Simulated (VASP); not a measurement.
# Sr (P6_3/mmc) in VASP: a series of runs, part 2 of 2

VASP 6.6.1.

## Step 3: Single point, LDA (equal xx and yy strain of +2 %)

Contents of INCAR:

```
SYSTEM = Sr
PREC = Accurate
ENCUT = 520
EDIFF = 1E-6
ISMEAR = -1
SIGMA = 0.08
LREAL = .FALSE.
LASPH = .TRUE.
NELM = 80
ALGO = Normal
ISIF = 2
LWAVE = .FALSE.
LCHARG = .FALSE.
NBANDS = 17
```

Contents of KPOINTS:

```
regular mesh
0
G
  10 10 5
  0 0 0
```

Contents of POSCAR:

```
Sr
1.0
    4.3962002251      0.0000000000      0.0000000000
   -2.1981001126      3.8072210750      0.0000000000
    0.0000000000      0.0000000000      7.0500000000
Sr
2
Direct
    0.3333333333      0.6666666667      0.2500000000
    0.6666666667      0.3333333333      0.7500000000
```

Potentials or basis: VASP PAW LDA potentials, release 64 (Sr_sv).

Command:

```console
> cat potpaw_LDA.64/Sr_sv/POTCAR > POTCAR
> mpirun -np 1 vasp_std > vasp.out
```

OUTCAR:

```text
SYSTEM = Sr
   PREC = Accurate
   ENCUT = 520
   EDIFF = 1E-6
   ISMEAR = -1
   LREAL = .FALSE.
   LASPH = .TRUE.
   NELM = 80
   ISIF = 2

 ion  position               nearest neighbor table
   1  0.333  0.667  0.250-   2 4.34   2 4.34   2 4.34   2 4.34   2 4.34   2 4.34
   2  0.667  0.333  0.750-   1 4.34   1 4.34   1 4.34   1 4.34   1 4.34   1 4.34

  LATTYP: Found a hexagonal cell.
 ALAT       =     4.3962002251
 C/A-ratio  =     1.6036576223

  Lattice vectors:

 A1 = (   4.3962002251,   0.0000000000,   0.0000000000)
 A2 = (  -2.1981001126,   3.8072210750,   0.0000000000)
 A3 = (   0.0000000000,   0.0000000000,   7.0500000000)

Analysis of symmetry for initial positions (statically):
=====================================================================
 Subroutine PRICEL returns:
 Original cell was already a primitive cell.

 Routine SETGRP: Setting up the symmetry group for a
 hexagonal supercell.

 Subroutine GETGRP returns: Found 24 space group operations
 (whereof 12 operations were pure point group operations)
 out of a pool of 24 trial point group operations.

The static configuration has the point symmetry D_3d.
 The point group associated with its full space group is D_6h.

Analysis of symmetry for dynamics (positions and initial velocities):
=====================================================================
 Subroutine PRICEL returns:
 Original cell was already a primitive cell.

 Routine SETGRP: Setting up the symmetry group for a
 hexagonal supercell.

 Subroutine GETGRP returns: Found 24 space group operations
 (whereof 12 operations were pure point group operations)
 out of a pool of 24 trial point group operations.

The dynamic configuration has the point symmetry D_3d.
 The point group associated with its full space group is D_6h.

 Subroutine INISYM returns: Found 24 space group operations
 (whereof 12 operations are pure point group operations),
 and found     1 'primitive' translations

----------------------------------------------------------------------------------------

                                     Primitive cell

  volume of cell :     117.9980

  direct lattice vectors                    reciprocal lattice vectors
     4.396200225  0.000000000  0.000000000     0.227469166  0.131329384  0.000000000
    -2.198100113  3.807221075  0.000000000     0.000000000  0.262658769  0.000000000
     0.000000000  0.000000000  7.050000000     0.000000000  0.000000000  0.141843972

  length of vectors
     4.396200225  4.396200225  7.050000000     0.262658769  0.262658769  0.141843972

  position of ions in fractional coordinates (direct lattice)
     0.333333333  0.666666667  0.250000000
     0.666666667  0.333333333  0.750000000

  ion indices of the primitive-cell ions
   primitive index   ion index
                 1           1
                 2           2

----------------------------------------------------------------------------------------

 KPOINTS: regular mesh

Automatic generation of k-mesh.
 Grid dimensions read from file:
 generate k-points for:   10   10    5

 Generating k-lattice:

  Cartesian coordinates                     Fractional coordinates (reciprocal lattice)
     0.022746917  0.013132938  0.000000000     0.100000000  0.000000000  0.000000000
     0.000000000  0.026265877  0.000000000     0.000000000  0.100000000  0.000000000
     0.000000000  0.000000000  0.028368794     0.000000000  0.000000000  0.200000000

  Length of vectors
     0.026265877  0.026265877  0.028368794

  Shift w.r.t. Gamma in fractional coordinates (k-lattice)
     0.000000000  0.000000000  0.000000000

 Subroutine IBZKPT returns following result:
 ===========================================

 Found     42 irreducible k-points:

 Following reciprocal coordinates:
            Coordinates               Weight
  0.000000  0.000000  0.000000      1.000000
  0.100000  0.000000  0.000000      6.000000
  0.200000  0.000000  0.000000      6.000000
  0.300000  0.000000  0.000000      6.000000
  0.400000 -0.000000  0.000000      6.000000
  0.500000  0.000000  0.000000      3.000000
[... 16 lines left out ...]
  0.300000  0.100000  0.200000     24.000000
  0.400000  0.100000  0.200000     24.000000
 [... further k-points ...]
   k-points           NKPTS =     42   k-points in BZ     NKDIM =     42   number of bands    NBANDS=     17
   number of dos      NEDOS =    301   number of ions     NIONS =      2
   total plane-waves  NPLWV =  69984
   dimension x,y,z NGX =    36 NGY =   36 NGZ =   54
   dimension x,y,z NGXF=    72 NGYF=   72 NGZF=  108
   ions per type =               2
   NGX,Y,Z   is equivalent  to a cutoff of  13.61, 13.61, 12.73 a.u.
   NGXF,Y,Z  is equivalent  to a cutoff of  27.23, 27.23, 25.47 a.u.
 SYSTEM =  Sr
   PREC   = accura    normal or accurate (medium, high low for compatibility)
   ISTART =      0    job   : 0-new  1-cont  2-samecut
   ICHARG =      2    charge: 1-file 2-atom 10-const
   ISPIN  =      1    spin polarized calculation?
   LNONCOLLINEAR =      F non collinear calculations
   LSORBIT =      F    spin-orbit coupling
   LASPH  =      T    aspherical Exc in radial PAW
   ENCUT  =  520.0 eV  38.22 Ry    6.18 a.u.   8.17  8.17 13.11*2*pi/ulx,y,z
   NELM   =     80;   NELMIN=  2; NELMDL= -5     # of ELM steps
   EDIFF  = 0.1E-05   stopping-criterion for ELM
   LREAL  =      F    real-space projection
   EDIFFG = 0.1E-04   stopping-criterion for IOM
   NSW    =      0    number of steps for IOM
   IBRION =     -1    ionic relax: 0-MD 1-quasi-New 2-CG
   NFREE  =      0    steps in history (QN), initial steepest desc. (CG)
   ISIF   =      2    stress and relaxation
   ISYM   =      2    0-nonsym 1-usesym 2-fastsym
   POTIM  = 0.5000    time-step for ionic-motion
   TEBEG  =    0.0;   TEEND  =   0.0 temperature during run
   PSTRESS=    0.0 pullay stress
   NELECT =      20.0000    total number of electrons
   NUPDOWN=      -1.0000    fix difference up-down
   EMIN   =  10.00;   EMAX   =-10.00  energy-range for DOS
   EFERMI =   0.00;   METHOD = LEGACY
   ISMEAR =    -1;   SIGMA  =   0.08  broadening in eV -4-tet -1-fermi 0-gaus
   EFERMI_NEDOS =   21; number of points for ismear=-14 and -15
   IALGO  =     38    algorithm
   IMIX   =      4    mixing-type and parameters
     AMIX     =   0.40;   BMIX     =  1.00
     AMIX_MAG =   1.60;   BMIX_MAG =  1.00
  volume/ion in A,a.u.               =      59.00       398.14
  Fermi-wavevector in a.u.,A,eV,Ry     =   0.905997  1.712085 11.168070  0.820830
  Thomas-Fermi vector in A             =   2.029632
   LORBIT       =      0    0 simple, 1 ext, 2 COOP (PROOUT), +10 PAW based schemes
   GGA     = CA    functional components
   LHFCALC =     F    Hartree Fock is set to
   AEXX    =    0.0000 exact exchange contribution
   IVDW    =     0    specifies the selected vdW correction
   LEPSILON=     F    determine dielectric tensor
   LRPA    =     F    only Hartree local field effects (RPA)
 non-spin polarized calculation
  energy-cutoff  :      520.00
  volume of cell :      118.00
 maximum number of plane-waves:      3200
 NGX is ok and might be reduce to    36

 number of electron      20.0000000 magnetization

 Free energy of the ion-electron system (eV)
  ---------------------------------------------------
  ext. energy  EPLUGINS =         0.00000000
  ---------------------------------------------------
  free energy    TOTEN  =        -3.67320624 eV

  energy without entropy =       -3.61224918  energy(sigma->0) =       -3.64272771

 E-fermi :   1.1984     XC(G=0):  -7.3395

 val. band max:        1.1887757266   @ k =   0.3000   0.3000   0.2000
 cond. band min:       1.2338752436   @ k =   0.3000   0.3000   0.2000
 fundamental gap:      0.0450995170
 Fermi energy:         1.1983793478

 k-point     1 :       0.0000    0.0000    0.0000
  band No.  band energies     occupation
      1     -35.4030      2.00000
      2     -35.3919      2.00000
      3     -17.5567      2.00000
      4     -17.4224      2.00000
      5     -17.4224      2.00000
      6     -17.3982      2.00000
[... 9 lines left out ...]
     16       3.6927      0.00000
     17       4.0950      0.00000
[... 441 lines left out ...]
 k-point    24 :       0.4000    0.1000    0.2000
  band No.  band energies     occupation
      1     -35.3927      2.00000
      2     -35.3897      2.00000
      3     -17.5373      2.00000
      4     -17.5150      2.00000
      5     -17.4735      2.00000
      6     -17.4551      2.00000
[... 9 lines left out ...]
     16       4.7126      0.00000
     17       5.0596      0.00000

 [... further k-points ...]

------------------------ aborting loop because EDIFF is reached ----------------------------------------

  FORCE on cell =-STRESS in cart. coord.  units (eV):
  Direction    XX          YY          ZZ          XY          YZ          ZX
  --------------------------------------------------------------------------------------
  -------------------------------------------------------------------------------------
  Total       -1.4411518     -1.4411518     -1.2057372      0.0000000     -0.0000000      0.0000000
  in kB      -19.5679642    -19.5679642    -16.3715031      0.0000000     -0.0000000      0.0000000
  external PRESSURE =     -18.5024771 kB  Pullay stress =       0.0000000 kB

 VOLUME and BASIS-vectors are now :
 -----------------------------------------------------------------------------
  energy-cutoff  :      520.00
  volume of cell :      118.00
      direct lattice vectors                 reciprocal lattice vectors
     4.396200225  0.000000000  0.000000000     0.227469166  0.131329384  0.000000000
    -2.198100113  3.807221075  0.000000000     0.000000000  0.262658769  0.000000000
     0.000000000  0.000000000  7.050000000     0.000000000  0.000000000  0.141843972

 POSITION                                       TOTAL-FORCE (eV/Angst)
 -----------------------------------------------------------------------------------
     -0.00000      2.53815      1.76250        -0.000000     -0.000000      0.000000
      2.19810      1.26907      5.28750         0.000000      0.000000      0.000000
 -----------------------------------------------------------------------------------
    total drift:                               -0.000000      0.000000     -0.000000

  FREE ENERGIE OF THE ION-ELECTRON SYSTEM (eV)
  ---------------------------------------------------
  free  energy   TOTEN  =        -3.6732062372 eV

  energy  without entropy=       -3.6122491836  energy(sigma->0) =       -3.64272771
```

OSZICAR:

```text
N       E                     dE             d eps       ncg     rms          rms(c)
DAV:   1     0.111207107515E+03    0.11121E+03   -0.92853E+03  1428   0.982E+02
DAV:   2     0.486856523436E+01   -0.10634E+03   -0.10466E+03  1879   0.232E+02
DAV:   3    -0.350026894891E+01   -0.83688E+01   -0.83396E+01  2631   0.465E+01
DAV:   4    -0.366775673613E+01   -0.16749E+00   -0.16726E+00  1949   0.649E+00
DAV:   5    -0.367364975653E+01   -0.58930E-02   -0.58924E-02  2348   0.803E-01    0.150E+01
DAV:   6    -0.367352769144E+01    0.12207E-03   -0.13490E-02  1942   0.126E+00    0.841E+00
DAV:   7    -0.367318569812E+01    0.34199E-03   -0.21437E-02  1786   0.156E+00    0.445E-01
DAV:   8    -0.367313912361E+01    0.46575E-04   -0.35193E-03  2394   0.289E-01    0.161E-01
DAV:   9    -0.367319054165E+01   -0.51418E-04   -0.13066E-04  2016   0.621E-02    0.494E-02
DAV:  10    -0.367320589000E+01   -0.15348E-04   -0.14731E-05  1955   0.269E-02    0.120E-02
DAV:  11    -0.367320623719E+01   -0.34719E-06   -0.52155E-07  1534   0.475E-03
   1 F= -.36732062E+01 E0= -.36427277E+01  d E =-.609571E-01
```

Run time: 51 s. Hardware: 1 thread of Intel Xeon Platinum 8488C (Sapphire Rapids), shared host; peak memory 0.23 GiB.

Results:

```
Free energy            : -3.6732 eV
Pressure               : -1.9 GPa
Band gap on the k mesh : zero (bands 10 and 11 overlap by 0.14 eV)
```

Caveat: the cell differs from its parent crystal (equal xx and yy strain of +2 %).

## Step 4: Single point, LDA (equal xx and yy strain of -2 %)

Contents of INCAR:

```
ALGO = Normal
EDIFF = 1E-6
ENCUT = 520
ISIF = 2
ISMEAR = -1
LASPH = T
LCHARG = T
LELF = T
LREAL = F
LVHAR = T
LWAVE = F
NBANDS = 17
NELM = 80
PREC = Accurate
SIGMA = 0.08
```

Contents of KPOINTS:

```
k-points
0
Gamma
  10 10 5
```

Contents of POSCAR:

```
Sr
1.0
    4.2238002163      0.0000000000      0.0000000000
   -2.1119001082      3.6579182878      0.0000000000
    0.0000000000      0.0000000000      7.0500000000
Sr
2
Direct
    0.3333333333      0.6666666667      0.2500000000
    0.6666666667      0.3333333333      0.7500000000
```

Command:

```console
> cat potpaw_LDA.64/Sr_sv/POTCAR > POTCAR
> mpirun -np 1 vasp_std > vasp.out
```

It used 67 s of CPU time on 1 thread of Intel Xeon 8481C, with other jobs on the host.

The run converged. Its results:

- Free energy: -3.7614 eV
- Pressure: -1.2 GPa
- Band gap on the k mesh: zero (bands 10 and 11 overlap by 0.15 eV)

Stress tensor (GPa, compression positive):
```
-1.11  0.00  0.00
 0.00 -1.11  0.00
 0.00  0.00 -1.43
```

Levels at points of the mesh, in eV from the Fermi level:
| k point | band 8 | band 9 | band 10 | band 11 | band 12 | band 13 |
| --- | --- | --- | --- | --- | --- | --- |
| (0.00, 0.00, 0.00) | -18.41 | -3.67 | -1.25 | 0.07 | 2.11 | 2.25 |
| (0.50, 0.00, 0.00) | -18.45 | -1.11 | -0.50 | 0.04 | 0.24 | 1.27 |

Caveat: the cell differs from its parent crystal (equal xx and yy strain of -2 %).

## Step 5: Single point, LDA (zz strain of +2 %)

Contents of INCAR:

```
SYSTEM = Sr
PREC = Accurate ; ENCUT = 520
EDIFF = 1E-6 ; ISMEAR = -1
SIGMA = 0.08 ; LREAL = .FALSE.
LASPH = .TRUE. ; NELM = 100
ALGO = Normal ; ISIF = 2
LWAVE = .FALSE. ; LCHARG = .TRUE.
GGA = CA ; LELF = .TRUE.
LVHAR = .TRUE. ; NBANDS = 17
```

Contents of KPOINTS:

```
regular mesh
0
G
  10 10 5
  0 0 0
```

Contents of POSCAR:

```
Sr
1.0
    4.3100002207      0.0000000000      0.0000000000
   -2.1550001104      3.7325696814      0.0000000000
    0.0000000000      0.0000000000      7.1910000000
Sr
2
Direct
    0.3333333333      0.6666666667      0.2500000000
    0.6666666667      0.3333333333      0.7500000000
```

Command:

```console
> cat potpaw_LDA.64/Sr_sv/POTCAR > POTCAR
> mpirun -np 1 vasp_std > vasp.out
```

Run time: 56 s. Hardware: 1 thread of Intel Xeon 8481C, shared host; peak memory 0.22 GiB.

Results (log left out):

* Free energy: -3.6996 eV
* Pressure: -1.7 GPa
* Band gap on the k mesh: zero (bands 10 and 11 overlap by 0.17 eV)

Stress tensor (GPa, compression positive):
```
-1.62  0.00  0.00
 0.00 -1.62  0.00
 0.00  0.00 -1.89
```

Levels at points of the mesh, in eV from the Fermi level:
```tsv
k point	band 8	band 9	band 10	band 11	band 12	band 13
(0.00, 0.00, 0.00)	-18.55	-3.58	-1.22	0.00	2.05	2.18
(0.50, 0.00, 0.00)	-18.57	-1.11	-0.51	0.09	0.25	1.21
```

Caveat: the cell differs from its parent crystal (zz strain of +2 %).

## Step 6: The runs side by side

| cell | gap on the mesh (eV) | pressure (GPa) |
| --- | --- | --- |
| a = 4.252, b = 4.252, c = 6.955 Å, angles 90.0, 90.0, 120.0°, 2 atoms | none | -1.2 |
| a = 4.396, b = 4.396, c = 7.050 Å, angles 90.0, 90.0, 120.0°, 2 atoms | none | -1.9 |
| a = 4.224, b = 4.224, c = 7.050 Å, angles 90.0, 90.0, 120.0°, 2 atoms | none | -1.2 |
| a = 4.310, b = 4.310, c = 7.191 Å, angles 90.0, 90.0, 120.0°, 2 atoms | none | -1.7 |

Alike in all rows: task single point; level LDA; potentials or basis VASP PAW LDA potentials, release 64 (Sr_sv); no spin polarisation; k mesh 10 × 10 × 5; cutoff (eV) 520; smearing fermi-dirac 0.08 eV.

Absolute energies hang on the potentials; compare differences alone.

The gap in the log of VASP goes by the Fermi energy; the results here count the filled bands.